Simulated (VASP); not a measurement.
Write the native input for VASP 6.6.1 that does the following.

```
Task                   : single point
Functional             : r2SCAN
Potentials or basis    : VASP PAW PBE potentials, release 64 (Al, Co)
Cutoff                 : 520 eV
k mesh                 : 12 × 12 × 12
Occupations            : gaussian, width 0.1 eV
Spin                   : no spin polarisation
Dipole correction      : no
Further INCAR settings : ALGO = Normal; EDIFF = 1e-06; NBANDS = 23
```

The system is AlCo3.

```
Al Co
1.0
     3.49731    0.00000    0.00000
     0.00000    3.49731    0.00000
     0.00000    0.00000    3.49731
Al Co
1 3
Direct
  0.00000 0.00000 0.00000
  0.50000 0.50000 0.00000
  0.50000 0.00000 0.50000
  0.00000 0.50000 0.50000
```

One way to write it, as run:

POSCAR

```
AlCo3
1.0
    3.4973102932      0.0000000000      0.0000000000
    0.0000000000      3.4973102932      0.0000000000
    0.0000000000      0.0000000000      3.4973102932
Al Co
1 3
Direct
    0.0000000000      0.0000000000      0.0000000000
    0.5000000000      0.5000000000      0.0000000000
    0.5000000000      0.0000000000      0.5000000000
    0.0000000000      0.5000000000      0.5000000000
```

INCAR.step1

```
SYSTEM = AlCo3
PREC = Accurate ; ENCUT = 520
ISMEAR = 0 ; SIGMA = 0.1
LREAL = .False. ; LASPH = .True.
NELM = 60 ; NBANDS = 23
GGA = PE ; ALGO = Normal
EDIFF = 1E-4 ; LWAVE = .True.
LCHARG = .False.
```

INCAR.step2

```
SYSTEM = AlCo3
PREC = Accurate ; ENCUT = 520
EDIFF = 1E-6 ; ISMEAR = 0
SIGMA = 0.1 ; LREAL = .False.
LASPH = .True. ; NELM = 60
ALGO = Normal ; ISIF = 2
LWAVE = .False. ; LCHARG = .True.
METAGGA = R2SCAN ; LMIXTAU = .True.
LELF = .True. ; LVHAR = .True.
NBANDS = 23 ; ISTART = 1
```

KPOINTS

```
regular mesh
0
Gamma
  12 12 12
  0 0 0
```

Potentials or basis: VASP PAW PBE potentials, release 64 (Al, Co).

Command:

```bash
$ cat potpaw_PBE.64/Al/POTCAR potpaw_PBE.64/Co/POTCAR > POTCAR
$ cp INCAR.step1 INCAR
$ mpirun -np 1 vasp_std > vasp.out
$ cp INCAR.step2 INCAR
$ mpirun -np 1 vasp_std > vasp.out
```

Results of the run:

```yaml
Pressure: -0.1 GPa
Band_gap_on_the_k_mesh: zero (bands 15 and 16 overlap by 1.21 eV)
```

Caveat: the PAW data sets were made with another functional, which shifts forces and pressure a little; the run has no spin polarisation.

It took 5 min on 1 thread of Intel Xeon 8259CL, with other jobs on the host, peak memory 0.21 GiB.
